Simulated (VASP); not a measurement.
La3InB, 5 atoms in the cell. Symmetry: Pm-3m, No. 221, cubic system. Conventional cell: a = 5.293 Å, b = 5.293 Å, c = 5.293 Å, α = 90.00°, β = 90.00°, γ = 90.00°. La (site symmetry 4/mmm) has 2 B at 2.65 Å within 3.5 Å. Within 4.9 Å of In (site symmetry m-3m) lie 12 La at 3.74 Å and 8 B at 4.58 Å. B (site symmetry m-3m) has 6 La at 2.65 Å within 3.5 Å. 

- Program: VASP 6.6.1
- Task: single point
- Functional: PBE
- Potentials or basis: VASP PAW PBE potentials, release 64 (La, In_d, B)
- Cutoff: 520 eV
- k mesh: 5 × 5 × 5
- Occupations: fermi-dirac, width 0.05 eV
- Spin: no spin polarisation
- Dipole correction: no
- Further INCAR settings: ALGO = Normal; EDIFF = 1e-06; NBANDS = 32

Potentials or basis: VASP PAW PBE potentials, release 64 (La, In_d, B).

Launch:

```sh
$ cat potpaw_PBE.64/La/POTCAR potpaw_PBE.64/In_d/POTCAR potpaw_PBE.64/B/POTCAR > POTCAR
$ mpirun -np 1 vasp_std > vasp.out
```

Hardware: 1 thread of Intel Xeon 8481C (shared host).

**Question.** How long does it take, and how much memory?

**Answer.** Wall time 48 s on 1 thread of Intel Xeon 8481C (shared host), peak memory 0.27 GiB. Counts: scf iterations 15, k points 10.
